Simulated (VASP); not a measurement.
A run of VASP 6.6.1 is set up as follows.

INCAR

```
SYSTEM = Ni
PREC = Accurate ; ENCUT = 520
EDIFF = 1E-7 ; ISMEAR = 0
SIGMA = 0.1 ; LREAL = .FALSE.
LASPH = .TRUE. ; NELM = 150
ALGO = Fast ; ISIF = 2
LWAVE = .FALSE. ; LCHARG = .FALSE.
ISPIN = 2 ; MAGMOM = 0.75
LORBIT = 11 ; LMAXMIX = 4
GGA = PE ; NBANDS = 15
```

Contents of KPOINTS:

```
regular mesh
0
G
  20 20 20
  0 0 0
```

The input POSCAR:

```
Ni
1.0
    0.0000000000      1.8160263108      1.8160263108
    1.8160263108      0.0000000000      1.8160263108
    1.8160263108      1.8160263108      0.0000000000
Ni
1
Direct
    0.0000000000      0.0000000000      0.0000000000
```

Potentials or basis: VASP PAW PBE potentials, release 64 (Ni).

The run is started by

```sh
$ cat potpaw_PBE.64/Ni/POTCAR > POTCAR
$ mpirun -np 1 vasp_std > vasp.out
```

**Question.** What does it give for the net moment?

**Answer.** 0.64 μB per cell.

**Question.** What does it give for the pressure?

**Answer.** -15.1 GPa.

Caveat: the cell stands under tension.

Timing: the PBE single point behind this took 86 s on one MPI rank of AMD EPYC 7R13 (Zen 3). The host was shared with other jobs, which can slow a run.
